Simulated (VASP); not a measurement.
## Sc: single point with PBEsol

The system is Sc.

```xyz
1
Lattice="0.0000 2.2364 2.2705 2.2364 0.0000 2.2705 2.2364 2.2364 0.0000" Properties=species:S:1:pos:R:3 pbc="T T T"
Sc    0.0000    0.0000    0.0000
```

This cell differs from its parent crystal: strain -0.015 along x and y, +0.000 along z.

```yaml
Program: VASP 6.6.1
Task: single point
Functional: PBEsol
Potentials_or_basis: VASP PAW PBE potentials, release 64 (Sc_sv)
Cutoff: 520 eV
k_mesh: 18 × 18 × 18
Occupations: gaussian, width 0.15 eV
Spin: no spin polarisation
Dipole_correction: no
Further_INCAR_settings: ALGO = Fast; EDIFF = 1e-06; NBANDS = 12
```

```
Pressure               : 2.2 GPa
Band gap on the k mesh : zero (an odd number of electrons rules out a gap without spin polarisation)
```

Stress tensor (GPa, compression positive):
```
2.31 0.00 0.00
0.00 2.31 0.00
0.00 0.00 1.83
```

Levels at points of the mesh, in eV from the Fermi level:
```
           k point  band 1  band 2  band 3  band 4  band 5  band 6  band 7  band 8  band 9  band 10
(0.00, 0.00, 0.00)  -49.01  -27.45  -27.45  -27.45   -5.35    1.62    1.72    1.72    3.16     3.29
(0.50, 0.00, 0.00)  -48.92  -27.98  -27.53  -27.52   -1.88    0.41    1.50    1.62    4.21     4.26
(0.50, 0.50, 0.00)  -48.90  -27.95  -27.63  -27.63   -1.72   -0.73    2.07    4.24    4.50     4.50
(0.50, 0.00, 0.50)  -48.89  -27.95  -27.65  -27.64   -1.70   -0.77    2.30    4.23    4.46     4.55
```

Run time: 37 s on 1 thread of Intel(R) Xeon(R) 6975P-C (Granite Rapids), on a shared host, peak memory 0.24 GiB.

Caveat: the cell differs from its parent crystal (strain -0.015 along x and y, +0.000 along z); the PAW data sets were made with another functional, which shifts forces and pressure a little.
